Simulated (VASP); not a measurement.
# H14SO6 in VASP: a series of runs

The runs below take H14SO6 through molecular dynamics, single point, with PBEsol.

Program: VASP 6.6.1. These are calculated values, not measurements. Logs are shortened: lines on timing, memory, paths and dates and some standing lists are left out, and cuts for length are marked.

### 1 The cell of the first run

The cell holds an amorphous packing of atoms, 21 atoms: a = 5.769 Å, b = 5.769 Å, c = 5.769 Å, α = 90.00°, β = 90.00°, γ = 90.00°.

### 2 Molecular dynamics, PBEsol

File INCAR:

```
  PREC = Accurate
  ENCUT = 520
  EDIFF = 1E-5
  ISMEAR = -1
  SIGMA = 0.02
  LREAL = Auto
  LASPH = T
  NELM = 80
  ALGO = Normal
  ISIF = 2
  LWAVE = F
  LCHARG = F
  GGA = PS
  NBANDS = 44
  IBRION = 0
  NSW = 40
  POTIM = 0.5
  TEBEG = 350.0
  TEEND = 350.0
  ISYM = 0
  NELMIN = 4
  RANDOM_SEED = 93791 0 0
  MDALGO = 3
  LANGEVIN_GAMMA = 20 20 20
```

File KPOINTS:

```
regular mesh
0
Gamma
  1 1 1
```

File POSCAR:

```
H14SO6
1.0
    5.7689980000      0.0000000000      0.0000000000
    0.0000000000      5.7689980000      0.0000000000
    0.0000000000      0.0000000000      5.7689980000
O H S
6 14 1
Direct
    0.8549517300      0.9489329800      0.6912768900
    0.4785066100      0.6037992300      0.4502799900
    0.0182152300      0.5140734800      0.6202969300
    0.5242586400      0.2280025800      0.8253343600
    0.7814758600      0.9089060600      0.2404648000
    0.2675638100      0.1680350100      0.4365666300
    0.8571904900      0.9768706900      0.5219681300
    0.8350179800      0.7783951100      0.6943227100
    0.5898074100      0.6968975100      0.3587667200
    0.4386378800      0.4660315900      0.3588326500
    0.1640850000      0.5946359100      0.5846577900
    0.0506419400      0.3621465600      0.5498420700
    0.6580578600      0.1282502300      0.7729988600
    0.5584475100      0.3876223600      0.7767028000
    0.7303081100      1.0384004800      0.1445309000
    0.9294451000      0.8524495100      0.1687542000
    0.2543965500      0.0120011700      0.3722561200
    0.3542567000      0.1553655300      0.5862930400
    0.3733817800      0.9647155500      1.0500674500
    0.1311633600      0.8791098600      0.8368244500
    0.2535129400      0.7642654900      1.0060306300
```

Potentials or basis: VASP PAW PBE potentials, release 64 (O, H, S).

Launch:

```sh
$ cat potpaw_PBE.64/O/POTCAR potpaw_PBE.64/H/POTCAR potpaw_PBE.64/S/POTCAR > POTCAR
$ mpirun -np 1 vasp_gam > vasp.out
```

OUTCAR:

```text
PREC = Accurate
   ENCUT = 520
   EDIFF = 1E-5
   ISMEAR = -1
   LREAL = Auto
   LASPH = T
   NELM = 80
   ISIF = 2
   GGA = PS
   IBRION = 0
   NSW = 40
   POTIM = 0.5
   TEBEG = 350.0
   ISYM = 0
   NELMIN = 4

 ion  position               nearest neighbor table
   1  0.855  0.949  0.691-   7 0.99   8 0.99
   2  0.479  0.604  0.450-  10 0.98   9 0.99
   3  0.018  0.514  0.620-  11 0.98  12 0.98
   4  0.524  0.228  0.825-  14 0.98  13 1.01
   5  0.781  0.909  0.240-  15 0.98  16 1.00
   6  0.268  0.168  0.437-  17 0.98  18 1.00
   7  0.857  0.977  0.522-   1 0.99
   8  0.835  0.778  0.694-   1 0.99
   9  0.590  0.697  0.359-   2 0.99
  10  0.439  0.466  0.359-   2 0.98
  11  0.164  0.595  0.585-   3 0.98
  12  0.051  0.362  0.550-   3 0.98
  13  0.658  0.128  0.773-   4 1.01
  14  0.558  0.388  0.777-   4 0.98
  15  0.730  0.038  0.145-   5 0.98
  16  0.929  0.852  0.169-   5 1.00
  17  0.254  0.012  0.372-   6 0.98
  18  0.354  0.155  0.586-   6 1.00
  19  0.373  0.965  0.050-  21 1.37
  20  0.131  0.879  0.837-  21 1.37
  21  0.254  0.764  0.006-  19 1.37  20 1.37

IMPORTANT INFORMATION: All symmetrisations will be switched off!
NOSYMM: (Re-)initialisation of all symmetry stuff for point group C_1.

----------------------------------------------------------------------------------------

                                     Primitive cell

  volume of cell :     192.0000

  direct lattice vectors                    reciprocal lattice vectors
     5.768998000  0.000000000  0.000000000     0.173340327  0.000000000  0.000000000
     0.000000000  5.768998000  0.000000000     0.000000000  0.173340327  0.000000000
     0.000000000  0.000000000  5.768998000     0.000000000  0.000000000  0.173340327

  length of vectors
     5.768998000  5.768998000  5.768998000     0.173340327  0.173340327  0.173340327

  position of ions in fractional coordinates (direct lattice)
     0.854951730  0.948932980  0.691276890
     0.478506610  0.603799230  0.450279990
     0.018215230  0.514073480  0.620296930
     0.524258640  0.228002580  0.825334360
     0.781475860  0.908906060  0.240464800
     0.267563810  0.168035010  0.436566630
[... 13 lines left out ...]
     0.131163360  0.879109860  0.836824450
     0.253512940  0.764265490  0.006030630

  ion indices of the primitive-cell ions
   primitive index   ion index
                 1           1
                 2           2
                 3           3
                 4           4
                 5           5
                 6           6
[... 13 lines left out ...]
                20          20
                21          21

----------------------------------------------------------------------------------------

 KPOINTS: regular mesh

Automatic generation of k-mesh.
 Grid dimensions read from file:
 generate k-points for:    1    1    1

 Generating k-lattice:

  Cartesian coordinates                     Fractional coordinates (reciprocal lattice)
     0.173340327  0.000000000  0.000000000     1.000000000  0.000000000  0.000000000
     0.000000000  0.173340327  0.000000000     0.000000000  1.000000000  0.000000000
     0.000000000  0.000000000  0.173340327     0.000000000  0.000000000  1.000000000

  Length of vectors
     0.173340327  0.173340327  0.173340327

  Shift w.r.t. Gamma in fractional coordinates (k-lattice)
     0.000000000  0.000000000  0.000000000

 Subroutine IBZKPT returns following result:
 ===========================================

 Found      1 irreducible k-points:

 Following reciprocal coordinates:
            Coordinates               Weight
  0.000000  0.000000  0.000000      1.000000
   k-points           NKPTS =      1   k-points in BZ     NKDIM =      1   number of bands    NBANDS=     44
   number of dos      NEDOS =    301   number of ions     NIONS =     21
   total plane-waves  NPLWV = 110592
   dimension x,y,z NGX =    48 NGY =   48 NGZ =   48
   dimension x,y,z NGXF=    96 NGYF=   96 NGZF=   96
   ions per type =               6  14   1
   NGX,Y,Z   is equivalent  to a cutoff of  13.83, 13.83, 13.83 a.u.
   NGXF,Y,Z  is equivalent  to a cutoff of  27.66, 27.66, 27.66 a.u.
 SYSTEM =  unknown system
   PREC   = accura    normal or accurate (medium, high low for compatibility)
   ISTART =      0    job   : 0-new  1-cont  2-samecut
   ICHARG =      2    charge: 1-file 2-atom 10-const
   ISPIN  =      1    spin polarized calculation?
   LNONCOLLINEAR =      F non collinear calculations
   LSORBIT =      F    spin-orbit coupling
   LASPH  =      T    aspherical Exc in radial PAW
   ENCUT  =  520.0 eV  38.22 Ry    6.18 a.u.  10.73 10.73 10.73*2*pi/ulx,y,z
   NELM   =     80;   NELMIN=  4; NELMDL= -5     # of ELM steps
   EDIFF  = 0.1E-04   stopping-criterion for ELM
   LREAL  =      T    real-space projection
   EDIFFG = 0.1E-03   stopping-criterion for IOM
   NSW    =     40    number of steps for IOM
   IBRION =      0    ionic relax: 0-MD 1-quasi-New 2-CG
   NFREE  =      0    steps in history (QN), initial steepest desc. (CG)
   ISIF   =      2    stress and relaxation
   ISYM   =      0    0-nonsym 1-usesym 2-fastsym
   POTIM  = 0.5000    time-step for ionic-motion
   TEBEG  =  350.0;   TEEND  = 350.0 temperature during run
   PSTRESS=    0.0 pullay stress
   NELECT =      56.0000    total number of electrons
   NUPDOWN=      -1.0000    fix difference up-down
   EMIN   =  10.00;   EMAX   =-10.00  energy-range for DOS
   EFERMI =   0.00;   METHOD = LEGACY
   ISMEAR =    -1;   SIGMA  =   0.02  broadening in eV -4-tet -1-fermi 0-gaus
   EFERMI_NEDOS =   21; number of points for ismear=-14 and -15
   IALGO  =     38    algorithm
   IMIX   =      4    mixing-type and parameters
     AMIX     =   0.40;   BMIX     =  1.00
     AMIX_MAG =   1.60;   BMIX_MAG =  1.00
  volume/ion in A,a.u.               =       9.14        61.70
  Fermi-wavevector in a.u.,A,eV,Ry     =   1.085685  2.051647 16.037345  1.178712
  Thomas-Fermi vector in A             =   2.221804
   LORBIT       =      0    0 simple, 1 ext, 2 COOP (PROOUT), +10 PAW based schemes
   GGA     = PS    functional components
   LHFCALC =     F    Hartree Fock is set to
   AEXX    =    0.0000 exact exchange contribution
   IVDW    =     0    specifies the selected vdW correction
   LEPSILON=     F    determine dielectric tensor
   LRPA    =     F    only Hartree local field effects (RPA)
 molecular dynamics for ions
 non-spin polarized calculation
  energy-cutoff  :      520.00
  volume of cell :      192.00
 maximum number of plane-waves:      2593
 NGX is ok and might be reduce to    42
   NGX = 21   NGY = 21   NGZ = 21

--------------------------------------- Ionic step        1  -------------------------------------------

 number of electron      56.0000002 magnetization

 Free energy of the ion-electron system (eV)
  ---------------------------------------------------
  ext. energy  EPLUGINS =         0.00000000
  ---------------------------------------------------
  free energy    TOTEN  =       -99.53819341 eV

  energy without entropy =      -99.53819341  energy(sigma->0) =      -99.53819341

------------------------ aborting loop because EDIFF is reached ----------------------------------------

  FORCE on cell =-STRESS in cart. coord.  units (eV):
  Direction    XX          YY          ZZ          XY          YZ          ZX
  --------------------------------------------------------------------------------------
  -------------------------------------------------------------------------------------
  Total        1.0860440      0.0651265      2.8260631      0.2018352      0.5689123      0.6318200
  in kB        9.0626844      0.5434594     23.5825773      1.6842491      4.7473878      5.2723323
  external PRESSURE =      11.0629070 kB  Pullay stress =       0.0000000 kB
[... 172 lines left out ...]
  ENERGY OF THE ELECTRON-ION-THERMOSTAT SYSTEM (eV)
  ---------------------------------------------------
% ion-electron   TOTEN  =       -99.479846  see above
  kinetic energy EKIN   =         0.833434
  kin. lattice  EKIN_LAT=         0.000000  (temperature  307.03 K)
  nose potential ES     =         0.000000
  nose kinetic   EPS    =         0.000000
  ---------------------------------------------------
  total energy   ETOTAL =       -98.646411 eV

[... ionic steps 4 to 37 ...]

--------------------------------------- Ionic step       38  -------------------------------------------

 number of electron      55.9999999 magnetization

------------------------ aborting loop because EDIFF is reached ----------------------------------------

  FORCE on cell =-STRESS in cart. coord.  units (eV):
  Direction    XX          YY          ZZ          XY          YZ          ZX
  --------------------------------------------------------------------------------------
  -------------------------------------------------------------------------------------
  Total        2.0912526      2.2096231      3.8515439      1.6726947      1.5160536      0.3926177
  in kB       17.4508231     18.4385864     32.1398814     13.9580933     12.6509739      3.2762669
  external PRESSURE =      22.6764303 kB  Pullay stress =       0.0000000 kB
[... 107 lines left out ...]
  ENERGY OF THE ELECTRON-ION-THERMOSTAT SYSTEM (eV)
  ---------------------------------------------------
% ion-electron   TOTEN  =       -99.073687  see above
  kinetic energy EKIN   =         0.775660
  kin. lattice  EKIN_LAT=         0.000000  (temperature  285.75 K)
  nose potential ES     =         0.000000
  nose kinetic   EPS    =         0.000000
  ---------------------------------------------------
  total energy   ETOTAL =       -98.298027 eV

--------------------------------------- Ionic step       40  -------------------------------------------

 number of electron      56.0000000 magnetization

 Free energy of the ion-electron system (eV)
  ---------------------------------------------------
  ext. energy  EPLUGINS =         0.00000000
  ---------------------------------------------------
  free energy    TOTEN  =       -99.07400263 eV

  energy without entropy =      -99.07400263  energy(sigma->0) =      -99.07400263

 E-fermi :  -1.4713     XC(G=0):  -7.6310

 val. band max:       -2.0450288039   @ k =   0.0000   0.0000   0.0000
 cond. band min:       2.1560276411   @ k =   0.0000   0.0000   0.0000
 fundamental gap:      4.2010564450
 Fermi energy:        -1.4712539562

 k-point     1 :       0.0000    0.0000    0.0000
  band No.  band energies     occupation
      1     -22.1043      2.00000
      2     -21.4245      2.00000
      3     -21.2897      2.00000
      4     -20.7958      2.00000
      5     -20.7054      2.00000
      6     -20.5384      2.00000
[... 32 lines left out ...]
     39       8.0328      0.00000
     40       8.8866      0.00000
 [bands above 40 left out]

------------------------ aborting loop because EDIFF is reached ----------------------------------------

  FORCE on cell =-STRESS in cart. coord.  units (eV):
  Direction    XX          YY          ZZ          XY          YZ          ZX
  --------------------------------------------------------------------------------------
  -------------------------------------------------------------------------------------
  Total        1.8885470      3.7092258      3.8407444      1.6797285      1.9466962      0.2081705
  in kB       15.7593106     30.9522830     32.0497627     14.0167881     16.2445470      1.7371155
  external PRESSURE =      26.2537854 kB  Pullay stress =       0.0000000 kB
[... 42 lines left out ...]
  ENERGY OF THE ELECTRON-ION-THERMOSTAT SYSTEM (eV)
  ---------------------------------------------------
% ion-electron   TOTEN  =       -99.074003  see above
  kinetic energy EKIN   =         0.774792
  kin. lattice  EKIN_LAT=         0.000000  (temperature  285.43 K)
  nose potential ES     =         0.000000
  nose kinetic   EPS    =         0.000000
  ---------------------------------------------------
  total energy   ETOTAL =       -98.299210 eV
```

Wall time 4.8 min (1 thread of Intel Xeon Platinum 8488C (Sapphire Rapids), shared host); peak memory 0.33 GiB.

Caveat: the k points lie up to 1.09 Å⁻¹ apart; the PAW data sets were made with another functional, which shifts forces and pressure a little.

### 3 Single point, PBEsol

File INCAR:

```
SYSTEM = H14SO6
PREC = Accurate ; ENCUT = 910
EDIFF = 1E-6 ; ISMEAR = -1
SIGMA = 0.02 ; LREAL = Auto
LASPH = .TRUE. ; NELM = 120
ALGO = Normal ; ISIF = 2
LWAVE = .FALSE. ; LCHARG = .FALSE.
GGA = PS ; NBANDS = 44
GGA_COMPAT = .FALSE.
```

File KPOINTS:

```
regular mesh
0
G
  1 1 1
  0 0 0
```

File POSCAR:

```
H14SO6
1.0
    5.7689980000      0.0000000000      0.0000000000
    0.0000000000      5.7689980000      0.0000000000
    0.0000000000      0.0000000000      5.7689980000
O H S
6 14 1
Direct
    0.8549517339      0.9489329839      0.6912768925
    0.4785066117      0.6037992333      0.4502799948
    0.0182152295      0.5140734789      0.6202969275
    0.5242586421      0.2280025825      0.8253343583
    0.7814758557      0.9089060587      0.2404647961
    0.2675638106      0.1680350057      0.4365666299
    0.8571904874      0.9768706932      0.5219681290
    0.8350179764      0.7783951104      0.6943227064
    0.5898074114      0.6968975128      0.3587667187
    0.4386378802      0.4660315945      0.3588326532
    0.1640850011      0.5946359133      0.5846577864
    0.0506419410      0.3621465569      0.5498420693
    0.6580578620      0.1282502255      0.7729988595
    0.5584475076      0.3876223551      0.7767027979
    0.7303081113      1.0384004755      0.1445308967
    0.9294451011      0.8524495115      0.1687542021
    0.2543965530      0.0120011693      0.3722561158
    0.3542567007      0.1553655338      0.5862930442
    0.3733817828      0.9647155523      1.0500674464
    0.1311633631      0.8791098626      0.8368244501
    0.2535129373      0.7642654903      1.0060306253
```

Potentials or basis: VASP PAW PBE potentials, release 64 (O_h, H_h, S).

Launch:

```sh
$ cat potpaw_PBE.64/O_h/POTCAR potpaw_PBE.64/H_h/POTCAR potpaw_PBE.64/S/POTCAR > POTCAR
$ mpirun -np 1 vasp_gam > vasp.out
```

Run time: 65 s. Hardware: 1 thread of AMD EPYC 7R43 (Zen 3), shared host; peak memory 0.4 GiB.

Results (log left out):

* Free energy: -99.0641 eV
* Pressure: 0.7 GPa
* Largest force: 0.323 eV/Å
* Band gap on the k mesh: 4.34 eV

Forces in eV/Å, atoms in the order of the input:
```
O    0.024 -0.079 -0.086
O    0.010 -0.028 -0.047
O   -0.035  0.098 -0.004
O    0.015 -0.038  0.025
O    0.027  0.087  0.025
O   -0.033 -0.048 -0.034
H   -0.067 -0.021 -0.016
H    0.025  0.015 -0.012
H   -0.041 -0.051  0.013
H    0.064  0.062  0.047
H    0.046  0.034  0.033
H    0.009 -0.063 -0.002
H   -0.013  0.037  0.016
H   -0.015 -0.088 -0.003
H   -0.046  0.033 -0.032
H   -0.022  0.002 -0.001
H    0.010 -0.031  0.006
H    0.049  0.092  0.117
H   -0.178 -0.240 -0.091
H    0.032 -0.063  0.032
S    0.140  0.290  0.014
```

Stress tensor (GPa, compression positive):
```
 0.64  0.12  0.51
 0.12 -0.51  0.47
 0.51  0.47  2.06
```

Levels at points of the mesh, in eV from the valence-band top:
```
           k point  band 26  band 27  band 28  band 29  band 30  band 31
(0.00, 0.00, 0.00)    -0.68    -0.57     0.00     4.34     6.22     7.47
```

Caveat: the k points lie up to 1.09 Å⁻¹ apart; the cutoff is under 1.25 times the usual one of these potentials, so pressure, stress and relaxed cells hold a basis-set (Pulay) error; the PAW data sets were made with another functional, which shifts forces and pressure a little.

### 4 Single point, PBEsol

File INCAR:

```
PREC     = Accurate       # precision mode
ENCUT    = 520            # plane-wave cutoff, eV
EDIFF    = 1E-6           # SCF threshold, eV
ISMEAR   = -1             # smearing method
SIGMA    = 0.02           # smearing width, eV
LREAL    = False          # projectors in reciprocal space
LASPH    = True           # aspherical terms in the spheres
NELM     = 120            # most SCF steps
ALGO     = Normal         # electronic algorithm
ISIF     = 2              # what is computed and relaxed
LWAVE    = False          # write WAVECAR
LCHARG   = False          # write CHGCAR
GGA      = PS             # functional
NBANDS   = 44             # bands
GGA_COMPAT= False
```

File KPOINTS:

```
regular mesh
0
Gamma
  1 1 1
```

File POSCAR:

```
H14SO6
1.0
    5.7689980000      0.0000000000      0.0000000000
    0.0000000000      5.7689980000      0.0000000000
    0.0000000000      0.0000000000      5.7689980000
O H S
6 14 1
Direct
    0.8494196046      0.9238866091      0.6730111538
    0.4769632439      0.6067604808      0.4323974458
    0.0154619572      0.4740511264      0.5089965363
    0.5138673995      0.1982666661      0.7005895998
    0.7232798486      0.8356910507      0.1745537093
    0.1986306808      0.0509273881      0.4368002901
    0.9941067756      0.9784194760      0.5745885161
    0.8220665010      0.7750046022      0.5935866159
    0.5284453210      0.7398511839      0.3457099482
    0.4937252535      0.4719363744      0.3211649579
    0.1697348482      0.5351015896      0.5046283601
    0.0548448795      0.3188595316      0.4568731000
    0.6631654232      0.1189461324      0.6970014550
    0.5187035946      0.3707056234      0.7136074583
    0.7156355402      0.8923213355      0.0107297662
    0.8515343566      0.7298494470      0.1821460157
    0.2420871007     -0.0638412424      0.3097418304
    0.3427284946      0.0678627380      0.5375803562
    0.0719882378      0.6991162070      0.8081819408
    0.2247184000      0.4632173559      1.0158089845
    0.2747964205      0.6910905499      0.9525570992
```

Potentials or basis: VASP PAW PBE potentials, release 64 (O, H, S).

Launch:

```sh
$ cat potpaw_PBE.64/O/POTCAR potpaw_PBE.64/H/POTCAR potpaw_PBE.64/S/POTCAR > POTCAR
$ mpirun -np 1 vasp_gam > vasp.out
```

It took 13 s on 1 thread of Intel Xeon 6975P-C (Granite Rapids), shared host; peak memory 0.3 GiB.

The run converged. Its results:

```yaml
Free_energy: -98.9043 eV
Pressure: 1.5 GPa
Largest_force: 2.943 eV/Å
Band_gap_on_the_k_mesh: 3.90 eV
```

Forces on the atoms (eV/Å):
```
O    1.179 -0.398 -0.395
O   -0.895 -2.783  0.339
O   -1.300 -0.091 -0.024
O   -1.629  1.121  0.575
O   -0.553  1.411 -1.368
O    0.631 -1.204 -1.449
H   -0.525 -0.019  0.620
H   -0.524 -0.074  0.178
H    0.866  0.757 -1.026
H    0.072  1.369  1.072
H    1.436  1.110  0.058
H   -0.359 -0.861 -0.237
H    1.155 -0.360 -0.181
H    0.212 -0.830 -0.323
H    0.244 -0.356  0.844
H    0.900 -0.586  0.011
H   -0.690  0.816  0.694
H   -0.099  0.741  0.268
H    1.232  0.091  0.883
H    0.148  0.912 -0.193
S   -1.500 -0.766 -0.347
```

Stress tensor (GPa, compression positive):
```
 4.17  1.00  0.37
 1.00  0.09 -1.88
 0.37 -1.88  0.27
```

Levels at points of the mesh, in eV from the valence-band top:
```csv
k point,band 24,band 25,band 26,band 27,band 28,band 29,band 30,band 31,band 32,band 33
"(0.00, 0.00, 0.00)",-1.35,-1.15,-1.13,-0.74,0.00,3.90,5.28,7.08,7.40,7.74
```

Caveat: the k points lie up to 1.09 Å⁻¹ apart; the PAW data sets were made with another functional, which shifts forces and pressure a little.

[end of part 1 of 2]
